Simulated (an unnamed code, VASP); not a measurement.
**Two plane-wave programs on BeCd3Te4**

INCAR

```
SYSTEM = BeCd3Te4
ALGO = Normal ; EDIFF = 1E-7
EDIFFG = -0.08 ; ENCUT = 600
GGA = PE ; IBRION = 2
ISIF = 3 ; ISMEAR = 0
LASPH = .True. ; LCHARG = .False.
LREAL = .False. ; LWAVE = .False.
NELM = 80 ; NSW = 36
PREC = Accurate ; SIGMA = 0.2
```

Contents of KPOINTS:

```
k-points
0
Gamma
  4 4 4
  0 0 0
```

Contents of POSCAR:

```
BeCd3Te4
1.0
   -3.3670524700      3.3670524700      5.0123105100
    3.3670524700     -3.3670524700      5.0123105100
    3.3670524700      3.3670524700     -5.0123105100
Be Cd Te
1 3 4
Direct
    0.5000000000      0.5000000000      0.0000000000
    0.6712720900      0.6712720900      0.0000000000
    0.3287279100      0.3287279100      0.0000000000
    0.0000000000      0.0000000000      0.0000000000
    0.0000000000      0.3386945200      0.3386945200
    0.0000000000      0.6613054800      0.6613054800
    0.3386945200      0.0000000000      0.3386945200
    0.6613054800      0.0000000000      0.6613054800
```

Input for the unnamed code:

```yaml
crystal:
  lattice:
    - [-3.36705247, 3.36705247, 5.01231051]
    - [3.36705247, -3.36705247, 5.01231051]
    - [3.36705247, 3.36705247, -5.01231051]
  atoms:
    - { symbol: Be, position: [0.5, 0.5, 0.0] }
    - { symbol: Cd, position: [0.67127209, 0.67127209, 0.0] }
    - { symbol: Cd, position: [0.32872791, 0.32872791, 0.0] }
    - { symbol: Cd, position: [0.0, 0.0, 0.0] }
    - { symbol: Te, position: [0.0, 0.33869452, 0.33869452] }
    - { symbol: Te, position: [0.0, 0.66130548, 0.66130548] }
    - { symbol: Te, position: [0.33869452, 0.0, 0.33869452] }
    - { symbol: Te, position: [0.66130548, 0.0, 0.66130548] }
basis:
  ecutwfc: 420
kpoints:
  mp_grid: { grid: [4, 4, 4] }
hamiltonian:
  xc: pbe
scf:
  occupations: { method: gaussian, width: 0.2 }
  lower_state_search: "off"
output:
  forces: true
  stress: true
  eigenvalues: true
relax:
  adjacent_minimum: "off"
  f_tol: 0.08
  max_steps: 16
  cell: { stress_tol: 0.8 }
```

Alike in both runs: task relaxation of cell and atoms; functional PBE; k mesh 4 × 4 × 4; occupations gaussian, width 0.2 eV; no spin polarisation.

|  | VASP | unnamed code |
| --- | --- | --- |
| version | VASP 6.6.1 | unnamed code |
| potentials or method | VASP PAW PBE potentials, release 64 (Be, Cd, Te), cutoff 600 eV | scalar-relativistic, plane waves, PAW |
| valence electrons in the cell | 62 | 126 |

|  | VASP | unnamed code | unnamed code less VASP |
| --- | --- | --- | --- |
| gap on the k mesh at the Fermi level, each at its own relaxed structure (eV) | none | none | - |
| relaxed volume (Å³/atom) | 46.49 | 45.90 | -0.587 |
| relaxed length of the cell vector where the two differ most in proportion (Å) | 7.924 | 7.888 | -0.0359 |

A gap of «none» marks a metal or a gap that the smearing closes. VASP's potentials hold 62 valence electrons a cell and the unnamed code's 126, so a difference there can come from the potentials and not from the codes.

Spin-orbit coupling is off throughout. Noted on VASP's run: the volume moved by over 15 %.

Time and hardware:

- unnamed code: 299 s of wall time on 1 thread of an Intel Xeon at 2.5 GHz (Skylake/Cascade Lake), started by `dft run input.yaml --threads 1 --pin off --max-ram 2560MiB --backend cpu --events-out ev --progress --plain --runs-dir out`.

Each run was timed once on a shared host, so it is rough. The unnamed code's time covers its whole relaxation, of 11 steps. The unnamed code was a development build. These times show the scale of the cost.
